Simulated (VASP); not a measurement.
# Co (P6_3/mmc) in VASP: notebook, part 2 of 2

VASP 6.6.1.

### Step 3. Single point, r2SCAN, collinear spin, ferromagnetic start

This run uses another cell than the first one, of 11.28 Å³/atom.

File POSCAR:

```
Co
1.0
    2.5204827983      0.0000000000      0.0000000000
   -1.2602413992      2.1828021331      0.0000000000
    0.0000000000      0.0000000000      4.1000100648
Co
2
Direct
    0.6666666667      0.3333333333      0.7500000000
    0.3333333333      0.6666666667      0.2500000000
```

File INCAR.step1:

```
SYSTEM = Co
PREC = Accurate
ENCUT = 520
ISMEAR = -1
SIGMA = 0.05
LREAL = .FALSE.
LASPH = .TRUE.
NELM = 150
ISPIN = 2
MAGMOM = 2 2
LMAXMIX = 4
NBANDS = 20
GGA = PE
ALGO = Normal
EDIFF = 1E-4
LWAVE = .TRUE.
LCHARG = .FALSE.
```

File INCAR.step2:

```
SYSTEM = Co
PREC = Accurate
ENCUT = 520
EDIFF = 1E-6
ISMEAR = -1
SIGMA = 0.05
LREAL = .FALSE.
LASPH = .TRUE.
NELM = 150
ALGO = Normal
ISIF = 2
LWAVE = .FALSE.
LCHARG = .FALSE.
ISPIN = 2
MAGMOM = 2 2
LORBIT = 11
LMAXMIX = 4
METAGGA = R2SCAN
LMIXTAU = .TRUE.
NBANDS = 20
ISTART = 1
```

File KPOINTS:

```
Automatic mesh
0
G
  12 12 7
  0 0 0
```

Potentials or basis: VASP PAW PBE potentials, release 64 (Co).

Started as:

```bash
cat potpaw_PBE.64/Co/POTCAR > POTCAR
cp INCAR.step1 INCAR
mpirun -np 1 vasp_std > vasp.out
cp INCAR.step2 INCAR
mpirun -np 1 vasp_std > vasp.out
```

OUTCAR:

```text
SYSTEM = Co
   PREC = Accurate
   ENCUT = 520
   EDIFF = 1E-6
   ISMEAR = -1
   LREAL = .FALSE.
   LASPH = .TRUE.
   NELM = 150
   ISIF = 2
   ISPIN = 2
   LORBIT = 11
   METAGGA = R2SCAN
   ISTART = 1

 ion  position               nearest neighbor table
   1  0.667  0.333  0.750-   2 2.51   2 2.51   2 2.51   2 2.51   2 2.51   2 2.51
   2  0.333  0.667  0.250-   1 2.51   1 2.51   1 2.51   1 2.51   1 2.51   1 2.51

  LATTYP: Found a hexagonal cell.
 ALAT       =     2.5204827983
 C/A-ratio  =     1.6266764715

  Lattice vectors:

 A1 = (   2.5204827983,   0.0000000000,   0.0000000000)
 A2 = (  -1.2602413992,   2.1828021331,   0.0000000000)
 A3 = (   0.0000000000,   0.0000000000,   4.1000100648)

Analysis of symmetry for initial positions (statically):
=====================================================================
 Subroutine PRICEL returns:
 Original cell was already a primitive cell.

 Routine SETGRP: Setting up the symmetry group for a
 hexagonal supercell.

 Subroutine GETGRP returns: Found 24 space group operations
 (whereof 12 operations were pure point group operations)
 out of a pool of 24 trial point group operations.

The static configuration has the point symmetry D_3d.
 The point group associated with its full space group is D_6h.

Analysis of symmetry for dynamics (positions and initial velocities):
=====================================================================
 Subroutine PRICEL returns:
 Original cell was already a primitive cell.

 Routine SETGRP: Setting up the symmetry group for a
 hexagonal supercell.

 Subroutine GETGRP returns: Found 24 space group operations
 (whereof 12 operations were pure point group operations)
 out of a pool of 24 trial point group operations.

The dynamic configuration has the point symmetry D_3d.
 The point group associated with its full space group is D_6h.

Analysis of structural, dynamic, and magnetic symmetry:
=====================================================================
 Subroutine PRICEL returns:
 Original cell was already a primitive cell.

 Routine SETGRP: Setting up the symmetry group for a
 hexagonal supercell.

 Subroutine GETGRP returns: Found 24 space group operations
 (whereof 12 operations were pure point group operations)
 out of a pool of 24 trial point group operations.

The overall configuration has the point symmetry D_3d.
 The point group associated with its full space group is D_6h.

 Subroutine INISYM returns: Found 24 space group operations
 (whereof 12 operations are pure point group operations),
 and found     1 'primitive' translations

----------------------------------------------------------------------------------------

                                     Primitive cell

  volume of cell :      22.5571

  direct lattice vectors                    reciprocal lattice vectors
     2.520482798  0.000000000  0.000000000     0.396749385  0.229063364  0.000000000
    -1.260241399  2.182802133  0.000000000     0.000000000  0.458126728  0.000000000
     0.000000000  0.000000000  4.100010065     0.000000000  0.000000000  0.243901840

  length of vectors
     2.520482798  2.520482798  4.100010065     0.458126728  0.458126728  0.243901840

  position of ions in fractional coordinates (direct lattice)
[... 71 lines left out ...]
   ISTART =      1    job   : 0-new  1-cont  2-samecut
   ICHARG =      0    charge: 1-file 2-atom 10-const
   ISPIN  =      2    spin polarized calculation?
   LNONCOLLINEAR =      F non collinear calculations
   LSORBIT =      F    spin-orbit coupling
   LASPH  =      T    aspherical Exc in radial PAW
   ENCUT  =  520.0 eV  38.22 Ry    6.18 a.u.   4.69  4.69  7.62*2*pi/ulx,y,z
   NELM   =    150;   NELMIN=  2; NELMDL=  0     # of ELM steps
   EDIFF  = 0.1E-05   stopping-criterion for ELM
   LREAL  =      F    real-space projection
   EDIFFG = 0.1E-04   stopping-criterion for IOM
   NSW    =      0    number of steps for IOM
   IBRION =     -1    ionic relax: 0-MD 1-quasi-New 2-CG
   NFREE  =      0    steps in history (QN), initial steepest desc. (CG)
   ISIF   =      2    stress and relaxation
   ISYM   =      2    0-nonsym 1-usesym 2-fastsym
   POTIM  = 0.5000    time-step for ionic-motion
   TEBEG  =    0.0;   TEEND  =   0.0 temperature during run
   PSTRESS=    0.0 pullay stress
   NELECT =      18.0000    total number of electrons
   NUPDOWN=      -1.0000    fix difference up-down
   EMIN   =  10.00;   EMAX   =-10.00  energy-range for DOS
   EFERMI =   0.00;   METHOD = LEGACY
   ISMEAR =    -1;   SIGMA  =   0.05  broadening in eV -4-tet -1-fermi 0-gaus
   EFERMI_NEDOS =   21; number of points for ismear=-14 and -15
   IALGO  =     38    algorithm
   IMIX   =      4    mixing-type and parameters
     AMIX     =   0.40;   BMIX     =  1.00
     AMIX_MAG =   1.60;   BMIX_MAG =  1.00
  volume/ion in A,a.u.               =      11.28        76.11
  Fermi-wavevector in a.u.,A,eV,Ry     =   1.518465  2.869482 31.371423  2.305735
  Thomas-Fermi vector in A             =   2.627582
   LORBIT       =     11    0 simple, 1 ext, 2 COOP (PROOUT), +10 PAW based schemes
   METAGGA = R2SCAN    functional components
   LHFCALC =     F    Hartree Fock is set to
   AEXX    =    0.0000 exact exchange contribution
   IVDW    =     0    specifies the selected vdW correction
   LEPSILON=     F    determine dielectric tensor
   LRPA    =     F    only Hartree local field effects (RPA)
 spin polarized calculation
  energy-cutoff  :      520.00
  volume of cell :       22.56
 maximum number of plane-waves:       621
 NGX is ok and might be reduce to    20
   NGX =  9   NGY =  9   NGZ = 15

 number of electron      18.0000006 magnetization       3.5838704

 Free energy of the ion-electron system (eV)
  ---------------------------------------------------
  ext. energy  EPLUGINS =         0.00000000
  ---------------------------------------------------
  free energy    TOTEN  =       -26.37472174 eV

  energy without entropy =      -26.36271643  energy(sigma->0) =      -26.36871908

 E-fermi :   9.7919     XC(G=0): -14.4216

 val. band max:        9.7689961305   @ k =   0.0833   0.0000   0.0000
 cond. band min:       9.8253208445   @ k =   0.1667   0.0833   0.0000
 fundamental gap:      0.0563247140
 Fermi energy:         9.7919003718

 spin component 1

 k-point     1 :       0.0000    0.0000    0.0000
  band No.  band energies     occupation
      1       0.6714      1.00000
      2       4.1869      1.00000
      3       6.4201      1.00000
      4       6.4563      1.00000
      5       6.4564      1.00000
      6       6.7320      1.00000
[... 541 lines left out ...]
     19      33.1984      0.00000
     20      34.4913      0.00000

 [... further k-points ...]

 spin component 2

 k-point     1 :       0.0000    0.0000    0.0000
  band No.  band energies     occupation
      1       0.0775      1.00000
      2       5.3813      1.00000
      3       8.8656      1.00000
      4       8.9632      1.00000
      5       8.9832      1.00000
      6       8.9833      1.00000
[... 541 lines left out ...]
     19      33.5330      0.00000
     20      35.2720      0.00000

 [... further k-points ...]

------------------------ aborting loop because EDIFF is reached ----------------------------------------

  FORCE on cell =-STRESS in cart. coord.  units (eV):
  Direction    XX          YY          ZZ          XY          YZ          ZX
  --------------------------------------------------------------------------------------
  -------------------------------------------------------------------------------------
  Total       -1.7341892     -1.7341892     -1.5410264      0.0000000     -0.0000000      0.0000000
  in kB     -123.1754128   -123.1754128   -109.4555085      0.0000000     -0.0000000      0.0000000
  external PRESSURE =    -118.6021114 kB  Pullay stress =       0.0000000 kB

 VOLUME and BASIS-vectors are now :
 -----------------------------------------------------------------------------
  energy-cutoff  :      520.00
  volume of cell :       22.56
      direct lattice vectors                 reciprocal lattice vectors
     2.520482798  0.000000000  0.000000000     0.396749385  0.229063364  0.000000000
    -1.260241399  2.182802133  0.000000000     0.000000000  0.458126728  0.000000000
     0.000000000  0.000000000  4.100010065     0.000000000  0.000000000  0.243901840

 POSITION                                       TOTAL-FORCE (eV/Angst)
 -----------------------------------------------------------------------------------
      1.26024      0.72760      3.07501        -0.000000      0.000000      0.000000
     -0.00000      1.45520      1.02500         0.000000     -0.000000      0.000000
 -----------------------------------------------------------------------------------
    total drift:                               -0.000000      0.000000     -0.000000

  FREE ENERGIE OF THE ION-ELECTRON SYSTEM (eV)
  ---------------------------------------------------
  free  energy   TOTEN  =       -26.3747217356 eV

  energy  without entropy=      -26.3627164264  energy(sigma->0) =      -26.36871908

 total charge

# of ion       s       p       d       tot
------------------------------------------
    1        0.495   0.530   7.194   8.219
    2        0.495   0.530   7.194   8.219
--------------------------------------------------
tot          0.991   1.060  14.387  16.438

 magnetization (x)

# of ion       s       p       d       tot
------------------------------------------
    1       -0.011  -0.081   1.959   1.868
    2       -0.011  -0.081   1.959   1.868
--------------------------------------------------
tot         -0.021  -0.162   3.919   3.735
```

Wall time 2.6 min (1 thread of Intel Xeon 6975P-C (Granite Rapids), shared host); peak memory 0.18 GiB.

What came out:

| Quantity | Value |
| --- | --- |
| Free energy | -26.3747 eV |
| Pressure | -11.9 GPa |
| Net moment | 3.58 μB per cell |
| Site moments | Co +1.87 μB |
| Valence electrons inside the program's atomic spheres | Co 8.22 |

Caveat: the cell stands under tension; the PAW data sets were made with another functional, which shifts forces and pressure a little.

### Step 4. Single point, PBEsol

This run uses another cell than the first one, of 10.64 Å³/atom.

File INCAR:

```
PREC     = Accurate       # precision mode
ENCUT    = 520            # plane-wave cutoff, eV
EDIFF    = 1E-6           # SCF threshold, eV
ISMEAR   = -1             # smearing method
SIGMA    = 0.05           # smearing width, eV
LREAL    = F              # projectors in reciprocal space
LASPH    = T              # aspherical terms in the spheres
NELM     = 60             # most SCF steps
ALGO     = Fast           # electronic algorithm
ISIF     = 2              # what is computed and relaxed
LWAVE    = F              # write WAVECAR
LCHARG   = F              # write CHGCAR
GGA      = PS             # functional
NBANDS   = 16             # bands
```

File KPOINTS:

```
Automatic mesh
0
Gamma
  12 12 7
```

File POSCAR:

```
Co
1.0
    2.4719999032      0.0000000000      0.0000000000
   -1.2359999516      2.1408147143      0.0000000000
    0.0000000000      0.0000000000      4.0211440800
Co
2
Direct
    0.6666666667      0.3333333333      0.7500000000
    0.3333333333      0.6666666667      0.2500000000
```

Started as:

```bash
cat potpaw_PBE.64/Co/POTCAR > POTCAR
mpirun -np 1 vasp_std > vasp.out
```

It took 23 s on 1 thread of Intel Xeon Platinum 8559C (Emerald Rapids), shared host; peak memory 0.14 GiB.

Results (log left out):

| Item | Value |
| --- | --- |
| Free energy | -15.0611 eV |
| Pressure | -17.9 GPa |
| Band gap on the k mesh | zero (bands 9 and 10 overlap by 1.42 eV) |

Stress tensor (GPa, compression positive):
```
-17.20   0.00   0.00
  0.00 -17.20   0.00
  0.00   0.00 -19.32
```

Levels at points of the mesh, in eV from the Fermi level:
| k point | band 6 | band 7 | band 8 | band 9 | band 10 | band 11 | band 12 | band 13 |
| --- | --- | --- | --- | --- | --- | --- | --- | --- |
| (0.00, 0.00, 0.00) | -1.48 | -1.48 | -1.07 | -1.07 | -0.15 | 0.10 | 0.10 | 6.92 |
| (0.50, 0.00, 0.00) | -1.83 | -1.46 | 0.26 | 0.33 | 0.41 | 1.92 | 3.89 | 10.00 |

Caveat: the cell stands under tension; the PAW data sets were made with another functional, which shifts forces and pressure a little; the run has no spin polarisation. Spin polarisation is off, so any magnetic state and its effect on volume and gap are missing.

### Step 5. Single point, PBEsol, collinear spin, antiferromagnetic start

This run uses another cell than the first one, of 10.64 Å³/atom.

File INCAR:

```
PREC = Accurate ; ENCUT = 520
EDIFF = 1E-7 ; ISMEAR = -1
SIGMA = 0.05 ; LREAL = False
LASPH = True ; NELM = 150
ALGO = Normal ; ISIF = 2
LWAVE = False ; LCHARG = True
ISPIN = 2 ; MAGMOM = 2 -2
LORBIT = 11 ; LMAXMIX = 4
GGA = PS ; LELF = True
LVHAR = True ; NBANDS = 20
```

KPOINTS is that of step 4.

POSCAR is that of step 4.

Potentials or basis: VASP PAW PBE potentials, release 64 (Co).

Started as:

```bash
cat potpaw_PBE.64/Co/POTCAR > POTCAR
mpirun -np 1 vasp_std > vasp.out
```

OUTCAR:

```text
PREC = Accurate
   ENCUT = 520
   EDIFF = 1E-7
   ISMEAR = -1
   LREAL = False
   LASPH = True
   NELM = 150
   ISIF = 2
   ISPIN = 2
   LORBIT = 11
   GGA = PS

 ion  position               nearest neighbor table
   1  0.667  0.333  0.750-   2 2.47   2 2.47   2 2.47   2 2.47   2 2.47   2 2.47
   2  0.333  0.667  0.250-   1 2.47   1 2.47   1 2.47   1 2.47   1 2.47   1 2.47

  LATTYP: Found a hexagonal cell.
 ALAT       =     2.4719999032
 C/A-ratio  =     1.6266764715

  Lattice vectors:

[... 1323 lines left out ...]
  external PRESSURE =    -146.5466550 kB  Pullay stress =       0.0000000 kB

 VOLUME and BASIS-vectors are now :
 -----------------------------------------------------------------------------
  energy-cutoff  :      520.00
  volume of cell :       21.28
      direct lattice vectors                 reciprocal lattice vectors
     2.471999903  0.000000000  0.000000000     0.404530760  0.233555943  0.000000000
    -1.235999952  2.140814714  0.000000000     0.000000000  0.467111887  0.000000000
     0.000000000  0.000000000  4.021144080     0.000000000  0.000000000  0.248685444

 POSITION                                       TOTAL-FORCE (eV/Angst)
 -----------------------------------------------------------------------------------
      1.23600      0.71360      3.01586        -0.000000      0.000000      0.000000
     -0.00000      1.42721      1.00529         0.000000      0.000000      0.000000
 -----------------------------------------------------------------------------------
    total drift:                                0.000000     -0.000000     -0.000000

  FREE ENERGIE OF THE ION-ELECTRON SYSTEM (eV)
  ---------------------------------------------------
  free  energy   TOTEN  =       -15.0552026132 eV

  energy  without entropy=      -15.0068981885  energy(sigma->0) =      -15.03105040

 total charge

# of ion       s       p       d       tot
------------------------------------------
    1        0.492   0.538   7.277   8.307
    2        0.492   0.538   7.277   8.307
--------------------------------------------------
tot          0.984   1.076  14.555  16.615

 magnetization (x)

# of ion       s       p       d       tot
------------------------------------------
    1       -0.000   0.005   0.751   0.756
    2        0.000  -0.005  -0.751  -0.756
--------------------------------------------------
tot          0.000   0.000   0.000   0.000
```

stdout:

```text
POSCAR found type information on POSCAR Co
 POSCAR found :  1 types and       2 ions
 scaLAPACK will be used
 -----------------------------------------------------------------------------
|                                                                             |
|                                                                             |
|     You enforced a specific xc type in the INCAR file but a different       |
|     I HOPE YOU KNOW WHAT YOU ARE DOING!                                     |
|                                                                             |
 -----------------------------------------------------------------------------

 LDA part: xc-table for (Slater+PW92), standard interpolation
 POSCAR, INCAR and KPOINTS ok, starting setup
 FFT: planning ... GRIDC
 FFT: planning ... GRID_SOFT
 FFT: planning ... GRID
 WAVECAR not read
 entering main loop
```

It took 89 s on 1 thread of Intel Xeon Platinum 8559C (Emerald Rapids), shared host; peak memory 0.16 GiB.

Results:

```
Free energy                                           : -15.0552 eV
Pressure                                              : -14.7 GPa
Band gap on the k mesh                                : zero (filled and empty bands overlap)
Net moment                                            : 0.00 μB per cell
Site moments                                          : Co +0.76, -0.76 μB
Valence electrons inside the program's atomic spheres : Co 8.31
```

Levels at points of the mesh, in eV from the Fermi level:
Spin up:
```tsv
k point	band 6	band 7	band 8	band 9	band 10	band 11	band 12	band 13
(0.00, 0.00, 0.00)	-1.24	-1.24	-1.22	-1.22	-0.21	0.18	0.18	6.89
(0.50, 0.00, 0.00)	-1.83	-1.45	-0.10	0.36	0.79	1.88	3.89	9.95
```
Spin down:
```tsv
k point	band 5	band 6	band 7	band 8	band 9	band 10	band 11	band 12	band 13	band 14
(0.00, 0.00, 0.00)	-1.92	-1.24	-1.24	-1.22	-1.22	-0.21	0.18	0.18	6.89	22.10
(0.50, 0.00, 0.00)	-2.07	-1.83	-1.45	-0.10	0.36	0.79	1.88	3.89	9.95	10.64
```

Caveat: the cell stands under tension; the antiferromagnetic order is the one typed at the start, and another may lie lower; the PAW data sets were made with another functional, which shifts forces and pressure a little.

### Step 6. Overview

```tsv
level	spin	cell	gap on the mesh (eV)	pressure (GPa)	moment (μB)
r2SCAN	collinear, ferromagnetic start	a = 2.505, b = 2.505, c = 4.074 Å, angles 90.0, 90.0, 120.0°, 2 atoms	none	-8.2	3.58
r2SCAN	collinear, ferromagnetic start	a = 2.520, b = 2.520, c = 4.100 Å, angles 90.0, 90.0, 120.0°, 2 atoms	none	-11.9	3.58
PBEsol	off	a = 2.472, b = 2.472, c = 4.021 Å, angles 90.0, 90.0, 120.0°, 2 atoms	none	-17.9	-
PBEsol	collinear, antiferromagnetic start	a = 2.472, b = 2.472, c = 4.021 Å, angles 90.0, 90.0, 120.0°, 2 atoms	none	-14.7	0.00
```

Alike in all rows: task single point; potentials or basis VASP PAW PBE potentials, release 64 (Co); k mesh 12 × 12 × 7; cutoff (eV) 520; smearing fermi-dirac 0.05 eV.

Caveats: the cell stands under tension; the PAW data sets were made with another functional, which shifts forces and pressure a little; the antiferromagnetic order is the one typed at the start, and another may lie lower (at least some runs).

Absolute energies hang on the potentials; compare differences alone.

The gap in the log of VASP goes by the Fermi energy; the results here count the filled bands.